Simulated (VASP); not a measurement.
A run of VASP 6.6.1:

The input INCAR:

```
SYSTEM = Si4N
PREC = Accurate ; ENCUT = 520
EDIFF = 1E-6 ; ISMEAR = 0
SIGMA = 0.1 ; LREAL = .False.
LASPH = .True. ; NELM = 60
ALGO = Normal ; ISIF = 2
LWAVE = .False. ; LCHARG = .False.
GGA = PE ; NBANDS = 18
```

KPOINTS

```
Automatic mesh
0
Gamma
  6 6 6
  0 0 0
```

The input POSCAR:

```
Si4N
1.0
   -2.5337756972      2.2823491115      3.7792864906
    2.5337756972     -2.2823491115      3.7792864906
    2.5337756972      2.2823491115     -3.7792864906
Si N
4 1
Direct
    0.2765520128      0.2765520128      0.0000000000
    0.7234479872      0.7234479872      0.0000000000
    0.3424102937      0.8424102937      0.5000000000
    0.6575897063      0.1575897063      0.5000000000
    0.5000000000      0.5000000000      0.0000000000
```

Potentials or basis: VASP PAW PBE potentials, release 64 (Si, N).

Command:

```bash
$ cat potpaw_PBE.64/Si/POTCAR potpaw_PBE.64/N/POTCAR > POTCAR
$ mpirun -np 1 vasp_std > vasp.out
```

Hardware: 1 thread of Intel(R) Xeon(R) Platinum 8488C (Sapphire Rapids), with other jobs on the host.

**Question.** How long does it take, and how much memory?

**Answer.** Run time: 110 s on 1 thread of Intel(R) Xeon(R) Platinum 8488C (Sapphire Rapids) (shared host), peak memory 0.25 GiB. Counts: scf iterations 14, k points 46.
